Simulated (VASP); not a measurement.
Runs of VASP 6.6.1 on KCl. It takes space group P6_3/mmc (No. 194, hexagonal). The conventional cell has a = 4.340 Å, b = 4.340 Å, c = 7.636 Å, α = 90.00°, β = 90.00°, γ = 120.00°. K (site symmetry -3m) has 6 Cl at 3.15 Å and 2 K at 3.82 Å within 4.1 Å. Cl (site symmetry -6m2) has 6 K at 3.15 Å within 4.1 Å. 

```csv
level,k mesh,cutoff (eV),smearing,grid for exact exchange (PRECFOCK),share of exact exchange,screening parameter,gap on the mesh (eV),pressure (GPa)
PBEsol,6 × 6 × 2,500,gaussian 0.01 eV,-,-,-,(c),-0.3
PBE+D3(BJ),6 × 6 × 2,500,gaussian 0.01 eV,-,-,-,5.12,-0.2
PBE,3 × 3 × 3,500,gaussian 0.01 eV,-,-,-,5.12,0.8
PBE-based global hybrid with 15 % exact exchange,6 × 6 × 2,520,gaussian 0.01 eV,Normal,0.15,-,6.35,(a)
HSE06,6 × 6 × 2,520,gaussian 0.01 eV,Normal,0.25,0.2079 1/Å,6.43,(b)
PBE,6 × 6 × 2,500,fermi-dirac 0.05 eV,-,-,-,5.12,0.8
PBE,8 × 8 × 1,500,gaussian 0.01 eV,-,-,-,5.13,0.8
PBE,6 × 6 × 2,500,gaussian 0.01 eV,-,-,-,5.12,0.8
```

Alike in all rows: task single point; potentials or basis VASP PAW PBE potentials, release 64 (K_sv, Cl); no spin polarisation; cell as given.

Question: Fill in the values left out.

Answer: (a) 0.6; (b) 0.5; (c) 4.97.

Caveats: some runs use coarse meshes; the PAW data sets were made with another functional, which shifts forces and pressure a little (at least some runs).

A k mesh can miss the band edges.

Timing: 8 timed runs behind this (inputs of 4 atoms) needed 38 s to 51 min of wall time each (median 63 s), on 1 to 2 MPI ranks of Intel Xeon 8259CL or Intel Xeon Platinum 8259CL (Skylake/Cascade Lake). Of these: PBE single point (4 runs), 38 to 63 s each on one MPI rank; HSE06 single point, 51 min on 2 MPI ranks. The times give a sense of scale, and aren't a controlled comparison. The hosts were shared with other jobs, which can slow a run.
